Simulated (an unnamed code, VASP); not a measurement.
## One calculation of Os, two programs

```
CELL_PARAMETERS angstrom
2.73938 0.00000 0.00000
-1.36969 2.37237 0.00000
0.00000 0.00000 4.31382
ATOMIC_POSITIONS crystal
Os 0.33333 0.66667 0.25000
Os 0.66667 0.33333 0.75000
```

Alike in both runs: task single point; functional r2SCAN; k mesh 13 × 13 × 7; occupations gaussian, width 0.01 eV; no spin polarisation.

|  | VASP | unnamed code |
| --- | --- | --- |
| version | VASP 6.6.1 | unnamed code |
| potentials or method | VASP PAW PBE potentials, release 64 (Os_sv_GW) | plane waves (500 eV) with PAW, scalar-relativistic |
| plane-wave cutoff (eV) | 620 | 500 |
| valence electrons in the cell | 32 | 32 |

VASP gave:

* pressure (GPa): -1.0
* traceless stress, the component that is largest in VASP (GPa): -0.31

Question: Which values does the unnamed code return?

Answer: Pressure (GPa): -0.3; traceless stress, the component that is largest in VASP (GPa): -0.30.

VASP's potentials were made for PBE, not for r2SCAN.

Neither program's run includes spin-orbit coupling.

How long it took:

|  | VASP | unnamed code |
| --- | --- | --- |
| wall time | not given | 2.5 s |
| run on | 1 core | 2 threads |
| processor | Intel Xeon 6975P-C (Granite Rapids) | Arm Neoverse V2 |
| launch command | `mpirun -np 1 vasp_std > vasp.out` | `dft run input.yaml --threads 2 --pin off --max-ram 5120MiB --backend cpu --events-out ev --progress --plain --runs-dir out` |

Each time is that of a single run on a host shared with other jobs, which can slow it. A time includes anything else that the run computed. The unnamed code was a development build.
